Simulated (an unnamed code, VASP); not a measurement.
CdH2: VASP beside the unnamed code

```xyz
3
Lattice="3.8329 0.0000 0.0000 -1.9164 3.3194 0.0000 0.0000 0.0000 2.7486" Properties=species:S:1:pos:R:3 pbc="T T T"
Cd    0.0000    0.0000    0.0000
H     0.0000    2.2129    1.3147
H     1.9164    1.1065    1.4340
```

Alike in both runs: task single point; functional PBE; k mesh 6 × 6 × 6; occupations gaussian, width 0.1 eV; no spin polarisation.

|  | VASP | unnamed code |
| --- | --- | --- |
| version | VASP 6.6.1 | unnamed code |
| potentials or method | VASP PAW PBE potentials, release 64 (Cd, H) | scalar-relativistic, plane waves, PAW |
| plane-wave cutoff (eV) | 500 | 420 |
| valence electrons in the cell | 14 | 22 |

```csv
,VASP,unnamed code,unnamed code less VASP
gap on the k mesh at the Fermi level (eV),none,none,-
pressure (GPa),-4.9,-5.0,-0.17
"traceless stress, the component that is largest in VASP (GPa)",6.28,6.05,-0.227
rms of the force components (eV/Å),0.122,0.122,-0.0001
```

Atom by atom the forces differ by 0.000 eV/Å (rms over components). A gap of «none» marks a metal or a gap that the smearing closes. VASP's potentials hold 14 valence electrons a cell and the unnamed code's 22, so a difference there can come from the potentials and not from the codes.

The k mesh is coarse, so the values compare programs but aren't converged.

Time and hardware:

|  | VASP | unnamed code |
| --- | --- | --- |
| wall time | not given | 1.1 s |
| run on | 1 core | 1 thread |
| processor | Intel Xeon (Emerald Rapids) | Arm Neoverse V1 |
| launch command | `mpirun -np 1 vasp_std > vasp.out` | `dft run input.yaml --threads 1 --pin off --max-ram 2560MiB --backend cpu --events-out ev --progress --plain --runs-dir out` |

Each run was timed once on a shared host, so it is rough. A run may also have computed things that aren't shown. The unnamed code was a development build.
